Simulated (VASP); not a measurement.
The system is Mg.

```
Mg
1.0
     3.20930    0.00000    0.00000
    -1.60465    2.77934    0.00000
     0.00000    0.00000    5.21030
Mg
2
Direct
  0.33333 0.66667 0.25000
  0.66667 0.33333 0.75000
```

| Item | Value |
| --- | --- |
| Program | VASP 6.6.1 |
| Task | relaxation of volume and atoms at fixed shape |
| Functional | LDA |
| Potentials or basis | VASP PAW LDA potentials, release 64 (Mg) |
| Cutoff | 600 eV |
| k mesh | 15 × 15 × 8 |
| Occupations | methfessel-paxton, width 0.05 eV |
| Spin | no spin polarisation |

At the start: pressure -2.8 GPa; volume 23.24 Å³/atom.

Task: Where does the relaxation end?

Result: Over 3 steps the energy falls by 17.3 meV/atom and the volume is 21.43 Å³/atom (-7.8 %); space group P6_3/mmc (No. 194, to 0.1 Å) before and after.

Step by step:
| step | energy change (eV) | largest force (eV/Å) | pressure (GPa) | volume (Å³) |
| --- | --- | --- | --- | --- |
| 1 | 0.0000 | 0.0000 | -2.82 | 46.47 |
| 2 | -0.0320 | 0.0000 | -0.87 | 43.78 |
| 3 | -0.0346 | 0.0000 | -0.03 | 42.85 |

Final structure:
```
Mg
1.0
     3.12366    0.00000    0.00000
    -1.56183    2.70517    0.00000
     0.00000    0.00000    5.07127
Mg
2
Cartesian
  0.0000 1.8034 1.2678
  1.5618 0.9017 3.8034
```

The LDA cell relaxation behind this (2 atoms in its input) took 95 s on one MPI rank of Intel Xeon 8259CL. Command: `mpirun -np 1 vasp_std > vasp.out`. The host was shared, so the time is rough.
